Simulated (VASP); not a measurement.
# Fe (P6_3/mmc) in VASP: further runs, part 2 of 2

VASP 6.6.1. Earlier steps stand in the parts before.

## 4. Single point, BLYP (11.90 Å³/atom)

This run uses another cell than the first one, of 11.90 Å³/atom.

Input file INCAR:

```
SYSTEM = Fe
PREC = Accurate
ENCUT = 520
EDIFF = 1E-6
ISMEAR = -1
SIGMA = 0.1
LREAL = .FALSE.
LASPH = .TRUE.
NELM = 60
ALGO = Normal
ISIF = 2
LWAVE = .FALSE.
LCHARG = .TRUE.
GGA = B5
ALDAX = 1.0
AGGAX = 1.0
AGGAC = 1.0
ALDAC = 0.0
LELF = .TRUE.
LVHAR = .TRUE.
NBANDS = 15
```

Input file KPOINTS:

```
regular mesh
0
G
  16 16 9
  0 0 0
```

Input file POSCAR:

```
Fe
1.0
    2.5926257761      0.0000000000      0.0000000000
   -1.2963128881      2.2452797846      0.0000000000
    0.0000000000      0.0000000000      4.0886287921
Fe
2
Direct
    0.3333333333      0.6666666667      0.2500000000
    0.6666666667      0.3333333333      0.7500000000
```

Potentials or basis: VASP PAW PBE potentials, release 64 (Fe).

On the command line:

```sh
cat potpaw_PBE.64/Fe/POTCAR > POTCAR
mpirun -np 1 vasp_std > vasp.out
```

OUTCAR:

```text
SYSTEM = Fe
   PREC = Accurate
   ENCUT = 520
   EDIFF = 1E-6
   ISMEAR = -1
   LREAL = .FALSE.
   LASPH = .TRUE.
   NELM = 60
   ISIF = 2
   GGA = B5

 ion  position               nearest neighbor table
   1  0.333  0.667  0.250-   2 2.53   2 2.53   2 2.53   2 2.53   2 2.53   2 2.53
   2  0.667  0.333  0.750-   1 2.53   1 2.53   1 2.53   1 2.53   1 2.53   1 2.53

  LATTYP: Found a hexagonal cell.
 ALAT       =     2.5926257761
 C/A-ratio  =     1.5770223492

  Lattice vectors:

 A1 = (   2.5926257761,   0.0000000000,   0.0000000000)
 A2 = (  -1.2963128881,   2.2452797846,   0.0000000000)
 A3 = (   0.0000000000,   0.0000000000,   4.0886287921)

Analysis of symmetry for initial positions (statically):
=====================================================================
 Subroutine PRICEL returns:
 Original cell was already a primitive cell.

 Routine SETGRP: Setting up the symmetry group for a
 hexagonal supercell.

 Subroutine GETGRP returns: Found 24 space group operations
 (whereof 12 operations were pure point group operations)
 out of a pool of 24 trial point group operations.

The static configuration has the point symmetry D_3d.
 The point group associated with its full space group is D_6h.

Analysis of symmetry for dynamics (positions and initial velocities):
=====================================================================
 Subroutine PRICEL returns:
 Original cell was already a primitive cell.

 Routine SETGRP: Setting up the symmetry group for a
 hexagonal supercell.

 Subroutine GETGRP returns: Found 24 space group operations
 (whereof 12 operations were pure point group operations)
 out of a pool of 24 trial point group operations.

The dynamic configuration has the point symmetry D_3d.
 The point group associated with its full space group is D_6h.

 Subroutine INISYM returns: Found 24 space group operations
 (whereof 12 operations are pure point group operations),
 and found     1 'primitive' translations

----------------------------------------------------------------------------------------

                                     Primitive cell

  volume of cell :      23.8006

  direct lattice vectors                    reciprocal lattice vectors
     2.592625776  0.000000000  0.000000000     0.385709349  0.222689396  0.000000000
    -1.296312888  2.245279785  0.000000000     0.000000000  0.445378793  0.000000000
     0.000000000  0.000000000  4.088628792     0.000000000  0.000000000  0.244580775

  length of vectors
     2.592625776  2.592625776  4.088628792     0.445378793  0.445378793  0.244580775

  position of ions in fractional coordinates (direct lattice)
     0.333333333  0.666666667  0.250000000
     0.666666667  0.333333333  0.750000000

  ion indices of the primitive-cell ions
   primitive index   ion index
                 1           1
                 2           2

----------------------------------------------------------------------------------------

 KPOINTS: regular mesh

Automatic generation of k-mesh.
 Grid dimensions read from file:
 generate k-points for:   16   16    9

 Generating k-lattice:

  Cartesian coordinates                     Fractional coordinates (reciprocal lattice)
     0.024106834  0.013918087  0.000000000     0.062500000  0.000000000  0.000000000
     0.000000000  0.027836175  0.000000000     0.000000000  0.062500000  0.000000000
     0.000000000  0.000000000  0.027175642     0.000000000  0.000000000  0.111111111

  Length of vectors
     0.027836175  0.027836175  0.027175642

  Shift w.r.t. Gamma in fractional coordinates (k-lattice)
     0.000000000  0.000000000  0.000000000

 Subroutine IBZKPT returns following result:
 ===========================================

 Found    150 irreducible k-points:

 Following reciprocal coordinates:
            Coordinates               Weight
  0.000000  0.000000  0.000000      1.000000
  0.062500  0.000000  0.000000      6.000000
  0.125000  0.000000  0.000000      6.000000
  0.187500 -0.000000  0.000000      6.000000
  0.250000  0.000000  0.000000      6.000000
  0.312500  0.000000  0.000000      6.000000
[... 16 lines left out ...]
  0.187500  0.187500  0.000000      6.000000
  0.250000  0.187500  0.000000     12.000000
 [... further k-points ...]
   k-points           NKPTS =    150   k-points in BZ     NKDIM =    150   number of bands    NBANDS=     15
   number of dos      NEDOS =    301   number of ions     NIONS =      2
   total plane-waves  NPLWV =  12000
   dimension x,y,z NGX =    20 NGY =   20 NGZ =   30
   dimension x,y,z NGXF=    40 NGYF=   40 NGZF=   60
   ions per type =               2
   NGX,Y,Z   is equivalent  to a cutoff of  12.82, 12.82, 12.20 a.u.
   NGXF,Y,Z  is equivalent  to a cutoff of  25.65, 25.65, 24.40 a.u.
 SYSTEM =  Fe
   PREC   = accura    normal or accurate (medium, high low for compatibility)
   ISTART =      0    job   : 0-new  1-cont  2-samecut
   ICHARG =      2    charge: 1-file 2-atom 10-const
   ISPIN  =      1    spin polarized calculation?
   LNONCOLLINEAR =      F non collinear calculations
   LSORBIT =      F    spin-orbit coupling
   LASPH  =      T    aspherical Exc in radial PAW
   ENCUT  =  520.0 eV  38.22 Ry    6.18 a.u.   4.82  4.82  7.60*2*pi/ulx,y,z
   NELM   =     60;   NELMIN=  2; NELMDL= -5     # of ELM steps
   EDIFF  = 0.1E-05   stopping-criterion for ELM
   LREAL  =      F    real-space projection
[... 7 lines left out ...]
   TEBEG  =    0.0;   TEEND  =   0.0 temperature during run
   PSTRESS=    0.0 pullay stress
   NELECT =      16.0000    total number of electrons
   NUPDOWN=      -1.0000    fix difference up-down
   EMIN   =  10.00;   EMAX   =-10.00  energy-range for DOS
   EFERMI =   0.00;   METHOD = LEGACY
   ISMEAR =    -1;   SIGMA  =   0.10  broadening in eV -4-tet -1-fermi 0-gaus
   EFERMI_NEDOS =   21; number of points for ismear=-14 and -15
   IALGO  =     38    algorithm
   IMIX   =      4    mixing-type and parameters
     AMIX     =   0.40;   BMIX     =  1.00
     AMIX_MAG =   1.60;   BMIX_MAG =  1.00
  volume/ion in A,a.u.               =      11.90        80.31
  Fermi-wavevector in a.u.,A,eV,Ry     =   1.434120  2.710094 27.983105  2.056700
  Thomas-Fermi vector in A             =   2.553563
   LORBIT       =      0    0 simple, 1 ext, 2 COOP (PROOUT), +10 PAW based schemes
   GGA     = B5    functional components
   LHFCALC =     F    Hartree Fock is set to
   AEXX    =    0.0000 exact exchange contribution
   IVDW    =     0    specifies the selected vdW correction
   LEPSILON=     F    determine dielectric tensor
   LRPA    =     F    only Hartree local field effects (RPA)
 non-spin polarized calculation
  energy-cutoff  :      520.00
  volume of cell :       23.80
 maximum number of plane-waves:       665
 NGX is ok and might be reduce to    20
   NGX =  9   NGY =  9   NGZ = 15

 number of electron      15.9999991 magnetization

 Free energy of the ion-electron system (eV)
  ---------------------------------------------------
  ext. energy  EPLUGINS =         0.00000000
  ---------------------------------------------------
  free energy    TOTEN  =       -13.96275675 eV

  energy without entropy =      -13.84902881  energy(sigma->0) =      -13.90589278

 E-fermi :   5.7460     XC(G=0): -12.2887

 val. band max:        5.7445701574   @ k =   0.4375   0.0625   0.3333
 cond. band min:       5.7494065361   @ k =   0.1250   0.0625   0.3333
 fundamental gap:      0.0048363787
 Fermi energy:         5.7459509455

 k-point     1 :       0.0000    0.0000    0.0000
  band No.  band energies     occupation
      1      -2.1018      2.00000
      2       1.7233      2.00000
      3       4.4374      2.00000
      4       4.4374      2.00000
      5       4.5433      1.99999
      6       4.7997      1.99984
      7       4.7997      1.99984
      8       5.0516      1.99807
      9       5.0516      1.99807
     10       6.3135      0.00684
     11       6.3135      0.00684
     12       6.5625      0.00057
     13      13.1741      0.00000
     14      26.7719      0.00000
[... 401 lines left out ...]
      2       2.8112      2.00000
      3       2.8502      2.00000
      4       3.1921      2.00000
      5       4.0997      2.00000
      6       4.6698      1.99996
      7       4.7333      1.99992
      8       5.6645      1.38631
      9       6.2773      0.00980
     10       6.4792      0.00131
     11       7.0497      0.00000
     12      13.9181      0.00000
     13      14.0561      0.00000
     14      15.6221      0.00000
     15      16.7504      0.00000

 [... further k-points ...]

------------------------ aborting loop because EDIFF is reached ----------------------------------------

  FORCE on cell =-STRESS in cart. coord.  units (eV):
  Direction    XX          YY          ZZ          XY          YZ          ZX
  --------------------------------------------------------------------------------------
  -------------------------------------------------------------------------------------
  Total       -3.1937348     -3.1937348     -3.3512977      0.0000000      0.0000000      0.0000000
  in kB     -214.9915802   -214.9915802   -225.5981876      0.0000000      0.0000000      0.0000000
  external PRESSURE =    -218.5271160 kB  Pullay stress =       0.0000000 kB

 VOLUME and BASIS-vectors are now :
 -----------------------------------------------------------------------------
  energy-cutoff  :      520.00
  volume of cell :       23.80
      direct lattice vectors                 reciprocal lattice vectors
     2.592625776  0.000000000  0.000000000     0.385709349  0.222689396  0.000000000
    -1.296312888  2.245279785  0.000000000     0.000000000  0.445378793  0.000000000
     0.000000000  0.000000000  4.088628792     0.000000000  0.000000000  0.244580775

 POSITION                                       TOTAL-FORCE (eV/Angst)
 -----------------------------------------------------------------------------------
     -0.00000      1.49685      1.02216        -0.000000      0.000000      0.000000
      1.29631      0.74843      3.06647         0.000000     -0.000000      0.000000
 -----------------------------------------------------------------------------------
    total drift:                               -0.000000      0.000000     -0.000000

  FREE ENERGIE OF THE ION-ELECTRON SYSTEM (eV)
  ---------------------------------------------------
  free  energy   TOTEN  =       -13.9627567455 eV

  energy  without entropy=      -13.8490288056  energy(sigma->0) =      -13.90589278
```

OSZICAR:

```text
N       E                     dE             d eps       ncg     rms          rms(c)
DAV:   1     0.788489484094E+02    0.78849E+02   -0.72077E+03  4539   0.137E+03
DAV:   2    -0.148140422178E+02   -0.93663E+02   -0.84235E+02  4507   0.238E+02
DAV:   3    -0.168299882853E+02   -0.20159E+01   -0.19277E+01  5592   0.508E+01
DAV:   4    -0.168428417494E+02   -0.12853E-01   -0.12850E-01  5242   0.351E+00
DAV:   5    -0.168430184018E+02   -0.17665E-03   -0.17665E-03  5585   0.396E-01    0.143E+01
DAV:   6    -0.144073045177E+02    0.24357E+01   -0.15209E+01  4836   0.784E+01    0.485E+00
DAV:   7    -0.139916434894E+02    0.41566E+00   -0.17335E+00  4927   0.258E+01    0.905E-01
DAV:   8    -0.139724465382E+02    0.19197E-01   -0.91609E-03  6716   0.135E+00    0.485E-01
DAV:   9    -0.139629168935E+02    0.95296E-02   -0.30508E-03  6787   0.803E-01    0.102E-01
DAV:  10    -0.139627666695E+02    0.15022E-03   -0.34757E-04  5829   0.364E-01    0.458E-02
DAV:  11    -0.139627560574E+02    0.10612E-04   -0.24827E-05  6152   0.976E-02    0.264E-03
DAV:  12    -0.139627567455E+02   -0.68817E-06   -0.86601E-07  3836   0.119E-02
   1 F= -.13962757E+02 E0= -.13905893E+02  d E =-.113728E+00
```

Run time: 30 s. Hardware: 1 thread of Intel Xeon 6975P-C (Granite Rapids), shared host; peak memory 0.16 GiB.

What came out:

| Property | Result |
| --- | --- |
| Free energy | -13.9628 eV |
| Pressure | -21.9 GPa |
| Band gap on the k mesh | zero (bands 8 and 9 overlap by 1.48 eV) |

Caveat: the cell stands under tension; the PAW data sets were made with another functional, which shifts forces and pressure a little; the run has no spin polarisation.

## 5. Single point, BLYP

This run uses another cell than the first one, of 10.63 Å³/atom.

Input file INCAR:

```
SYSTEM = Fe
PREC = Accurate ; ENCUT = 520
EDIFF = 1E-7 ; ISMEAR = -1
SIGMA = 0.1 ; LREAL = .FALSE.
LASPH = .TRUE. ; NELM = 100
ALGO = Normal ; ISIF = 2
LWAVE = .FALSE. ; LCHARG = .FALSE.
GGA = B5 ; ALDAX = 1.0
AGGAX = 1.0 ; AGGAC = 1.0
ALDAC = 0.0 ; NBANDS = 15
```

Input file KPOINTS:

```
Automatic mesh
0
G
  24 24 13
  0 0 0
```

Input file POSCAR:

```
Fe
1.0
    2.4965129716      0.0000000000      0.0000000000
   -1.2482564858      2.1620436543      0.0000000000
    0.0000000000      0.0000000000      3.9370567515
Fe
2
Direct
    0.3333333333      0.6666666667      0.2500000000
    0.6666666667      0.3333333333      0.7500000000
```

On the command line:

```sh
cat potpaw_PBE.64/Fe/POTCAR > POTCAR
mpirun -np 1 vasp_std > vasp.out
```

Run time: 72 s. Hardware: 1 thread of Intel Xeon 6975P-C (Granite Rapids), shared host; peak memory 0.22 GiB.

It converged, with:

```
Free energy            : -14.1559 eV
Pressure               : 0.1 GPa
Band gap on the k mesh : zero (bands 8 and 9 overlap by 1.77 eV)
```

Levels at points of the mesh, in eV from the Fermi level:
| k point | band 6 | band 7 | band 8 | band 9 | band 10 | band 11 |
| --- | --- | --- | --- | --- | --- | --- |
| (0.00, 0.00, 0.00) | -1.12 | -1.12 | -0.82 | -0.82 | 0.67 | 0.67 |
| (0.50, 0.00, 0.00) | -1.41 | -0.99 | 0.75 | 0.97 | 1.01 | 2.64 |

Caveat: the PAW data sets were made with another functional, which shifts forces and pressure a little; the run has no spin polarisation. Spin polarisation is off, so any magnetic state and its effect on volume and gap are missing.

## 6. The runs side by side

```tsv
cell	k mesh	gap on the mesh (eV)	pressure (GPa)
a = 2.529, b = 2.529, c = 3.989 Å, angles 90.0, 90.0, 120.0°, 2 atoms	16 × 16 × 9	none	-9.0
a = 2.561, b = 2.561, c = 4.039 Å, angles 90.0, 90.0, 120.0°, 2 atoms	16 × 16 × 9	none	-16.2
a = 2.593, b = 2.593, c = 4.089 Å, angles 90.0, 90.0, 120.0°, 2 atoms	16 × 16 × 9	none	-21.9
a = 2.497, b = 2.497, c = 3.937 Å, angles 90.0, 90.0, 120.0°, 2 atoms	24 × 24 × 13	none	0.1
```

Alike in all rows: task single point; level BLYP; potentials or basis VASP PAW PBE potentials, release 64 (Fe); no spin polarisation; cutoff (eV) 520; smearing fermi-dirac 0.1 eV.

Caveats: the PAW data sets were made with another functional, which shifts forces and pressure a little; the run has no spin polarisation; the cell stands under tension (at least some runs).

Absolute energies hang on the potentials; compare differences alone.
